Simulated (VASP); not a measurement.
TiC3, 4 atoms in the cell. It takes space group Fm-3m (No. 225, cubic). Conventional cell: a = 5.220 Å, b = 5.220 Å, c = 5.220 Å, α = 90.00°, β = 90.00°, γ = 90.00°. Ti (site symmetry m-3m) has 14 C at 2.26 to 2.61 Å within 3.0 Å. C (site symmetry m-3m) has 8 C at 2.26 Å and 6 Ti at 2.61 Å within 3.0 Å. C (site symmetry -43m) has 4 Ti at 2.26 Å and 10 C at 2.26 to 2.61 Å within 3.0 Å. The cell was generated, and may not be a known phase.

```yaml
Program: VASP 6.6.1
Task: single point
Functional: PBE
Potentials_or_basis: VASP PAW PBE potentials, release 64 (Ti_sv, C)
Cutoff: 600 eV
k_mesh: 4 × 4 × 4
Occupations: gaussian, width 0.1 eV
Spin: no spin polarisation
Dipole_correction: no
Further_INCAR_settings: ALGO = Normal; EDIFF = 1e-06; NBANDS = 20
```

Potentials or basis: VASP PAW PBE potentials, release 64 (Ti_sv, C).

Run with:

```sh
$ cat potpaw_PBE.64/Ti_sv/POTCAR potpaw_PBE.64/C/POTCAR > POTCAR
$ mpirun -np 1 vasp_std > vasp.out
```

Hardware: 1 thread of Intel(R) Xeon(R) Processor (Emerald Rapids), with other jobs on the host.

**Question.** Estimate the wall time of this run.

**Answer.** Wall time 18 s on 1 thread of Intel(R) Xeon(R) Processor (Emerald Rapids), with other jobs on the host, peak memory 0.16 GiB. Counts: scf iterations 15, k points 8.
